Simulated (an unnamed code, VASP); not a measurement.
**Ni in VASP and in the unnamed code**

```
CELL_PARAMETERS angstrom
-2.93809 2.93848 1.21331
2.93848 -2.93809 1.21331
1.53008 1.53008 -1.21260
ATOMIC_POSITIONS crystal
Ni 0.00002 0.99998 0.00000
Ni 0.74998 0.25002 0.50000
```

Alike in both runs: task single point; functional PBEsol; k mesh 17 × 17 × 16; occupations fermi-dirac, width 0.1 eV; no spin polarisation.

```csv
,VASP,unnamed code
version,VASP 6.6.1,unnamed code
potentials or method,"VASP PAW PBE potentials, release 64 (Ni)","plane waves (420 eV) with PAW, scalar-relativistic"
plane-wave cutoff (eV),520,420
valence electrons in the cell,20,36
```

The unnamed code gave:

```
pressure (GPa)                                                : -8.0
traceless stress, the component that is largest in VASP (GPa) : 0.27
```

Estimate VASP's values.

pressure (GPa): -7.9; traceless stress, the component that is largest in VASP (GPa): 0.25.

VASP's potentials were made for PBE, not for PBEsol, and the unnamed code warns of the same on its side. VASP's potentials hold 20 valence electrons a cell and the unnamed code's 36, so a difference there can come from the potentials and not from the codes.

Cost of the runs:

- unnamed code: 19 s of wall time on 2 threads of an Intel Xeon Platinum 8375C (Ice Lake).

Each time is that of a single run on a shared host, so it is rough. A time includes anything else that the run computed. The unnamed code was a development build.
